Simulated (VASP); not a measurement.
# B3WC2 (P6/mmm) in VASP: relaxation of cell and atoms with PBE

Aim: the relaxation of cell and atoms of B3WC2 with PBE.

Everything below comes from runs of VASP 6.6.1. Logs are shortened: lines on timing, memory, paths and dates and some standing lists are left out, and cuts for length are marked.

## (1) The cell of the first run

It takes space group P6/mmm (No. 191, hexagonal). The conventional cell has a = 5.004 Å, b = 5.004 Å, c = 2.780 Å, α = 90.00°, β = 90.00°, γ = 120.00°. B (site symmetry mmm) has 4 C at 2.00 Å and 6 B at 2.50 to 2.78 Å and 4 W at 2.86 Å within 2.9 Å. Within 3.7 Å of W (site symmetry 6/mmm) lie 2 W at 2.78 Å and 12 B at 2.86 Å and 6 C at 2.89 Å. Within 2.9 Å of C (site symmetry -6m2) lie 6 B at 2.00 Å and 5 C at 2.78 to 2.89 Å and 3 W at 2.89 Å.

The cell was generated, and may not be a known phase.

## (2) Relaxation of cell and atoms, PBE

INCAR

```
ALGO     = Normal         # electronic algorithm
EDIFF    = 1E-7           # SCF threshold, eV
EDIFFG   = -0.04          # ionic threshold
ENCUT    = 600            # plane-wave cutoff, eV
GGA      = PE             # functional
GGA_COMPAT= F            
IBRION   = 2              # ionic algorithm
ISIF     = 3              # what is computed and relaxed
ISMEAR   = 0              # smearing method
LASPH    = T              # aspherical terms in the spheres
LCHARG   = F              # write CHGCAR
LREAL    = F              # projectors in reciprocal space
LWAVE    = F              # write WAVECAR
NELM     = 120            # most SCF steps
NELMIN   = 4            
NSW      = 90             # ionic steps
PREC     = Accurate       # precision mode
SIGMA    = 0.1            # smearing width, eV
```

KPOINTS

```
k-points
0
Gamma
  6 6 6
```

POSCAR

```
B3WC2
1.0
    5.0044527800      0.0000000000      0.0000000000
   -2.5022263900      4.3339832400      0.0000000000
    0.0000000000      0.0000000000      2.7796471100
B W C
3 1 2
Direct
    0.5000000000      0.0000000000      0.5000000000
    0.5000000000      0.5000000000      0.5000000000
    0.0000000000      0.5000000000      0.5000000000
    0.0000000000      0.0000000000      0.0000000000
    0.3333333300      0.6666666700      0.0000000000
    0.6666666700      0.3333333300      0.0000000000
```

Potentials or basis: VASP PAW PBE potentials, release 64 (B, W_sv, C).

Run with:

```
> cat potpaw_PBE.64/B/POTCAR potpaw_PBE.64/W_sv/POTCAR potpaw_PBE.64/C/POTCAR > POTCAR
> mpirun -np 1 vasp_std > vasp.out
```

OUTCAR:

```text
EDIFF = 1E-7
   EDIFFG = -0.04
   ENCUT = 600
   GGA = PE
   IBRION = 2
   ISIF = 3
   ISMEAR = 0
   LASPH = T
   LREAL = F
   NELM = 120
   NELMIN = 4
   NSW = 90
   PREC = Accurate

 ion  position               nearest neighbor table
   1  0.500  0.000  0.500-   5 2.00   6 2.00   5 2.00   6 2.00
   2  0.500  0.500  0.500-   5 2.00   6 2.00   5 2.00   6 2.00
   3  0.000  0.500  0.500-   5 2.00   6 2.00   5 2.00   6 2.00
   4  0.000  0.000  0.000-
   5  0.333  0.667  0.000-   3 2.00   3 2.00   1 2.00   1 2.00   2 2.00   2 2.00
   6  0.667  0.333  0.000-   3 2.00   3 2.00   1 2.00   1 2.00   2 2.00   2 2.00

  LATTYP: Found a hexagonal cell.
 ALAT       =     5.0044527800
 C/A-ratio  =     0.5554347762

  Lattice vectors:

 A1 = (   5.0044527800,   0.0000000000,   0.0000000000)
 A2 = (  -2.5022263900,   4.3339832400,   0.0000000000)
 A3 = (   0.0000000000,   0.0000000000,   2.7796471100)

Analysis of symmetry for initial positions (statically):
=====================================================================
 Subroutine PRICEL returns:
 Original cell was already a primitive cell.

 Routine SETGRP: Setting up the symmetry group for a
 hexagonal supercell.

 Subroutine GETGRP returns: Found 24 space group operations
 (whereof 24 operations were pure point group operations)
 out of a pool of 24 trial point group operations.

The static configuration has the point symmetry D_6h.

Analysis of symmetry for dynamics (positions and initial velocities):
=====================================================================
 Subroutine PRICEL returns:
 Original cell was already a primitive cell.

 Routine SETGRP: Setting up the symmetry group for a
 hexagonal supercell.

 Subroutine GETGRP returns: Found 24 space group operations
 (whereof 24 operations were pure point group operations)
 out of a pool of 24 trial point group operations.

The dynamic configuration has the point symmetry D_6h.

 Subroutine INISYM returns: Found 24 space group operations
 (whereof 24 operations are pure point group operations),
 and found     1 'primitive' translations

----------------------------------------------------------------------------------------

                                     Primitive cell

  volume of cell :      60.2884

  direct lattice vectors                    reciprocal lattice vectors
     5.004452780  0.000000000  0.000000000     0.199822047  0.115367313  0.000000000
    -2.502226390  4.333983240  0.000000000     0.000000000  0.230734626  0.000000000
     0.000000000  0.000000000  2.779647110     0.000000000  0.000000000  0.359757897

  length of vectors
     5.004452780  5.004452780  2.779647110     0.230734626  0.230734626  0.359757897

  position of ions in fractional coordinates (direct lattice)
     0.500000000  0.000000000  0.500000000
     0.500000000  0.500000000  0.500000000
     0.000000000  0.500000000  0.500000000
     0.000000000  0.000000000  0.000000000
     0.333333330  0.666666670  0.000000000
     0.666666670  0.333333330  0.000000000

  ion indices of the primitive-cell ions
   primitive index   ion index
                 1           1
                 2           2
                 3           3
                 4           4
                 5           5
                 6           6

----------------------------------------------------------------------------------------

 KPOINTS: k-points

Automatic generation of k-mesh.
 Grid dimensions read from file:
 generate k-points for:    6    6    6

 Generating k-lattice:

  Cartesian coordinates                     Fractional coordinates (reciprocal lattice)
     0.033303675  0.019227885  0.000000000     0.166666667  0.000000000  0.000000000
     0.000000000  0.038455771  0.000000000     0.000000000  0.166666667  0.000000000
     0.000000000  0.000000000  0.059959650     0.000000000  0.000000000  0.166666667

  Length of vectors
     0.038455771  0.038455771  0.059959650

  Shift w.r.t. Gamma in fractional coordinates (k-lattice)
     0.000000000  0.000000000  0.000000000

 Subroutine IBZKPT returns following result:
 ===========================================

 Found     28 irreducible k-points:

 Following reciprocal coordinates:
            Coordinates               Weight
  0.000000  0.000000  0.000000      1.000000
  0.166667  0.000000  0.000000      6.000000
  0.333333  0.000000  0.000000      6.000000
  0.500000 -0.000000  0.000000      3.000000
  0.166667  0.166667  0.000000      6.000000
  0.333333  0.166667  0.000000     12.000000
[... 16 lines left out ...]
  0.166667  0.000000  0.500000      6.000000
  0.333333  0.000000  0.500000      6.000000
 [... further k-points ...]
   k-points           NKPTS =     28   k-points in BZ     NKDIM =     28   number of bands    NBANDS=     19
   number of dos      NEDOS =    301   number of ions     NIONS =      6
   total plane-waves  NPLWV =  38400
   dimension x,y,z NGX =    40 NGY =   40 NGZ =   24
   dimension x,y,z NGXF=    80 NGYF=   80 NGZF=   48
   ions per type =               3   1   2
   NGX,Y,Z   is equivalent  to a cutoff of  13.29, 13.29, 14.35 a.u.
   NGXF,Y,Z  is equivalent  to a cutoff of  26.58, 26.58, 28.71 a.u.
 SYSTEM =  unknown system
   PREC   = accura    normal or accurate (medium, high low for compatibility)
   ISTART =      0    job   : 0-new  1-cont  2-samecut
   ICHARG =      2    charge: 1-file 2-atom 10-const
   ISPIN  =      1    spin polarized calculation?
   LNONCOLLINEAR =      F non collinear calculations
   LSORBIT =      F    spin-orbit coupling
   LASPH  =      T    aspherical Exc in radial PAW
   ENCUT  =  600.0 eV  44.10 Ry    6.64 a.u.  10.00 10.00  5.55*2*pi/ulx,y,z
   NELM   =    120;   NELMIN=  4; NELMDL= -5     # of ELM steps
   EDIFF  = 0.1E-06   stopping-criterion for ELM
   LREAL  =      F    real-space projection
   EDIFFG = -.4E-01   stopping-criterion for IOM
   NSW    =     90    number of steps for IOM
   IBRION =      2    ionic relax: 0-MD 1-quasi-New 2-CG
   NFREE  =      1    steps in history (QN), initial steepest desc. (CG)
   ISIF   =      3    stress and relaxation
   ISYM   =      2    0-nonsym 1-usesym 2-fastsym
   POTIM  = 0.5000    time-step for ionic-motion
   TEBEG  =    0.0;   TEEND  =   0.0 temperature during run
   PSTRESS=    0.0 pullay stress
   NELECT =      31.0000    total number of electrons
   NUPDOWN=      -1.0000    fix difference up-down
   EMIN   =  10.00;   EMAX   =-10.00  energy-range for DOS
   EFERMI =   0.00;   METHOD = LEGACY
   ISMEAR =     0;   SIGMA  =   0.10  broadening in eV -4-tet -1-fermi 0-gaus
   EFERMI_NEDOS =   21; number of points for ismear=-14 and -15
   IALGO  =     38    algorithm
   IMIX   =      4    mixing-type and parameters
     AMIX     =   0.40;   BMIX     =  1.00
     AMIX_MAG =   1.60;   BMIX_MAG =  1.00
  volume/ion in A,a.u.               =      10.05        67.81
  Fermi-wavevector in a.u.,A,eV,Ry     =   1.311548  2.478467 23.404177  1.720159
  Thomas-Fermi vector in A             =   2.442002
   LORBIT       =      0    0 simple, 1 ext, 2 COOP (PROOUT), +10 PAW based schemes
   GGA     = PE    functional components
   LHFCALC =     F    Hartree Fock is set to
   AEXX    =    0.0000 exact exchange contribution
   IVDW    =     0    specifies the selected vdW correction
   LEPSILON=     F    determine dielectric tensor
   LRPA    =     F    only Hartree local field effects (RPA)
 conjugate gradient relaxation of ions
 non-spin polarized calculation
 Gauss-broadening in eV      SIGMA  =   0.10
  energy-cutoff  :      600.00
  volume of cell :       60.29
 maximum number of plane-waves:      2025
 NGX is ok and might be reduce to    40

--------------------------------------- Ionic step        1  -------------------------------------------

 number of electron      30.9999998 magnetization

 Free energy of the ion-electron system (eV)
  ---------------------------------------------------
  ext. energy  EPLUGINS =         0.00000000
  ---------------------------------------------------
  free energy    TOTEN  =       -38.82742016 eV

  energy without entropy =      -38.80032011  energy(sigma->0) =      -38.81387013

 E-fermi :   7.2912     XC(G=0): -11.9981

 val. band max:        7.2869584161   @ k =   0.1667   0.0000   0.0000
 cond. band min:       7.2964056675   @ k =   0.1667   0.1667   0.1667
 fundamental gap:      0.0094472514
 Fermi energy:         7.2912413771

 k-point     1 :       0.0000    0.0000    0.0000
  band No.  band energies     occupation
      1     -67.6902      2.00000
      2     -31.9102      2.00000
      3     -31.9102      2.00000
      4     -31.2413      2.00000
      5      -8.1944      2.00000
      6      -4.7398      2.00000
[... 11 lines left out ...]
     18       9.2087      0.00000
     19       9.2124      0.00000
[... 489 lines left out ...]
      3     -31.8314      2.00000
      4     -31.8306      2.00000
      5      -4.4749      2.00000
      6      -2.9112      2.00000
[... 11 lines left out ...]
     18       8.2485      0.00000
     19       9.4241      0.00000

 [... further k-points ...]

------------------------ aborting loop because EDIFF is reached ----------------------------------------

  FORCE on cell =-STRESS in cart. coord.  units (eV):
  Direction    XX          YY          ZZ          XY          YZ          ZX
  --------------------------------------------------------------------------------------
  -------------------------------------------------------------------------------------
  Total      -17.2775785    -17.2775785    -15.2606003      0.0000000      0.0000000      0.0000000
  in kB     -459.1556886   -459.1556887   -405.5540216      0.0000000      0.0000000      0.0000000
  external PRESSURE =    -441.2884663 kB  Pullay stress =       0.0000000 kB
[... 265 lines left out ...]
  energy  without entropy=      -41.9271557476  energy(sigma->0) =      -41.93452314

--------------------------------------- Ionic step        8  -------------------------------------------

 number of electron      31.0000001 magnetization

 Free energy of the ion-electron system (eV)
  ---------------------------------------------------
  ext. energy  EPLUGINS =         0.00000000
  ---------------------------------------------------
  free energy    TOTEN  =       -41.94370848 eV

  energy without entropy =      -41.92931303  energy(sigma->0) =      -41.93651076

 E-fermi :  12.0955     XC(G=0): -13.5337

 val. band max:       12.0724316866   @ k =   0.5000  -0.0000   0.5000
 cond. band min:      12.1281051893   @ k =   0.3333   0.1667   0.3333
 fundamental gap:      0.0556735028
 Fermi energy:        12.0954587906

 k-point     1 :       0.0000    0.0000    0.0000
  band No.  band energies     occupation
      1     -63.2416      2.00000
      2     -27.6590      2.00000
      3     -27.6590      2.00000
      4     -26.7194      2.00000
      5      -7.5183      2.00000
      6      -2.5846      2.00000
[... 11 lines left out ...]
     18      13.8602      0.00000
     19      14.4442      0.00000
[... 489 lines left out ...]
      3     -27.5313      2.00000
      4     -27.5226      2.00000
      5      -3.2013      2.00000
      6      -1.9850      2.00000
[... 11 lines left out ...]
     18      13.6274      0.00000
     19      14.5214      0.00000

 [... further k-points ...]

------------------------ aborting loop because EDIFF is reached ----------------------------------------

  FORCE on cell =-STRESS in cart. coord.  units (eV):
  Direction    XX          YY          ZZ          XY          YZ          ZX
  --------------------------------------------------------------------------------------
  -------------------------------------------------------------------------------------
  Total       -0.0087807     -0.0087807      0.0155828      0.0000000      0.0000000     -0.0000000
  in kB       -0.3206090     -0.3206090      0.5689765      0.0000000      0.0000000     -0.0000000
  external PRESSURE =      -0.0240805 kB  Pullay stress =       0.0000000 kB
[... 21 lines left out ...]
  FREE ENERGIE OF THE ION-ELECTRON SYSTEM (eV)
  ---------------------------------------------------
  free  energy   TOTEN  =       -41.9437084821 eV

  energy  without entropy=      -41.9293130334  energy(sigma->0) =      -41.93651076

 reached required accuracy - stopping structural energy minimisation
```

It used 200 s of CPU time on 1 thread of Intel Xeon 8481C, with other jobs on the host.

Results:

| Item | Value |
| --- | --- |
| Free energy | -41.9437 eV |
| Relaxed volume | 7.31 Å³/atom |
| Relaxed cell | a = 4.358 Å, b = 4.358 Å, c = 2.668 Å, α = 90.00°, β = 90.00°, γ = 120.00° |
| Space group after relaxing (to 0.1 Å) | P6/mmm (No. 191) |
| Energy gained by relaxing | 519.4 meV/atom |
| Ionic steps | 8 |
| Pressure after relaxing | 0.0 GPa |
| Band gap on the k mesh | zero (an odd number of electrons rules out a gap without spin polarisation) |

Stress tensor (GPa, compression positive):
```
-0.03  0.00  0.00
 0.00 -0.03  0.00
 0.00  0.00  0.06
```

The path:
```csv
step,energy change (eV),largest force (eV/Å),pressure (GPa),volume (Å³)
1,0.0000,0.0000,-44.13,60.29
2,-2.0496,0.0000,50.64,39.22
3,-2.8093,0.0000,0.63,44.85
4,-3.1095,0.0000,1.61,43.76
5,-3.1144,0.0000,2.05,43.57
6,-3.1145,0.0000,2.00,43.60
7,-3.1145,0.0000,-1.97,44.17
8,-3.1163,0.0000,0.00,43.88
```

Final structure:
```yaml
crystal:
  lattice:
    - [4.35783, 0.00000, 0.00000]
    - [-2.17891, 3.77399, 0.00000]
    - [0.00000, 0.00000, 2.66804]
  atoms:
    - { symbol: B, position: [0.50000, 0.00000, 0.50000] }
    - { symbol: B, position: [0.50000, 0.50000, 0.50000] }
    - { symbol: B, position: [0.00000, 0.50000, 0.50000] }
    - { symbol: W, position: [0.00000, 0.00000, 0.00000] }
    - { symbol: C, position: [0.33333, 0.66667, 0.00000] }
    - { symbol: C, position: [0.66667, 0.33333, 0.00000] }
```

Caveat: the k points lie up to 0.39 Å⁻¹ apart in the final cell, too coarse for converged energies and pressures of a metal; the volume moved by over 15 % at a fixed basis, so the end points are rough; spin-orbit coupling is left out, which moves the levels of the heavy elements; an odd number of electrons without spin polarisation forces a metal; a magnetic or distorted state may lie lower.

The gap in the log of VASP goes by the Fermi energy; the results here count the filled bands.